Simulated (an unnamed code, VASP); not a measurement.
# PtSe2S: VASP beside the unnamed code

```
Se Pt S
1.0
     3.70704    0.00000    0.00000
    -1.85352    3.21039    0.00000
     0.00000    0.00000   19.64908
Se Pt S
2 1 1
Direct
  0.66667 0.33333 0.20357
  0.33333 0.66667 0.33839
  0.00000 0.00000 0.27098
  0.44444 0.55556 0.54247
```

Alike in both runs: task single point; functional PBE; dispersion D3(BJ); k mesh 9 × 9 × 1; occupations gaussian, width 0.05 eV; collinear spin.

|  | VASP | unnamed code |
| --- | --- | --- |
| version | VASP 6.6.1 | unnamed code |
| potentials or method | VASP PAW PBE potentials, release 64 (Se, Pt, S) | scalar-relativistic, plane waves, PAW |
| plane-wave cutoff (eV) | 400 | 420 |
| valence electrons in the cell | 28 | 56 |

```csv
,VASP,unnamed code,unnamed code less VASP
gap on the k mesh at the Fermi level (eV),none,none,-
rms of the force components (eV/Å),0.043,0.043,-0.0004
net moment per atom (μB),0.50,0.50,0.000
size of the moment on the site where the two differ most (μB),1.18,1.85,+0.667
```

Site moments also hang on the region over which each program counts them. A gap of «none» marks a metal or a gap that the smearing closes. VASP's potentials hold 28 valence electrons a cell and the unnamed code's 56, so a difference there can come from the potentials and not from the codes.

Spin-orbit coupling is off throughout.

Cost of the runs:

- unnamed code: 14 s of wall time on 2 threads of an Intel Xeon 6975P-C (Granite Rapids), started by `dft run input.yaml --threads 2 --pin off --max-ram 6144MiB --backend cpu --events-out ev --progress --plain --runs-dir out`.

Each run was timed once on a shared host, so it is rough. A run may also have computed things that aren't shown. The unnamed code was a development build. These times show the scale of the cost.
